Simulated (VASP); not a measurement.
Crystal: ZrAs.

```
Zr As
1.0
     2.94855    0.00000    0.00000
    -1.47428    2.55352    0.00000
     0.00000    0.00000    5.81008
Zr As
1 1
Direct
  0.00000 0.00000 0.38863
  0.00000 0.00000 0.98608
```

Base run:

* Program: VASP 6.6.1
* Functional: BLYP
* Potentials or basis: VASP PAW PBE potentials, release 64 (Zr_sv, As)
* Cutoff: 500 eV
* k mesh: 10 × 10 × 5
* Occupations: fermi-dirac, width 0.05 eV
* Spin: no spin polarisation

Its results: band gap on the k mesh zero (an odd number of electrons rules out a gap without spin polarisation); pressure 21.8 GPa; largest force 5.168 eV/Å.

Problem. The run is repeated on the same cell with these changes: functional from BLYP to revPBE. What comes out?

Solution. Band gap on the k mesh zero (an odd number of electrons rules out a gap without spin polarisation); pressure 17.6 GPa; largest force 5.017 eV/Å.

Caveats: the PAW data sets were made with another functional, which shifts forces and pressure a little; an odd number of electrons without spin polarisation forces a metal; a magnetic or distorted state may lie lower; the stress differs along the axes, from 16 to 34 GPa (at least some runs); the stress differs along the axes, from 11 to 30 GPa (at least some runs).

Wall time of the runs with 2 atoms in the input: BLYP single point, 30 s; revPBE single point, 44 s. They ran on one MPI rank of Intel Xeon 8481C. Launch command: `mpirun -np 1 vasp_std > vasp.out`. This isn't a like-for-like benchmark. The hosts were shared with other jobs, which can slow a run.
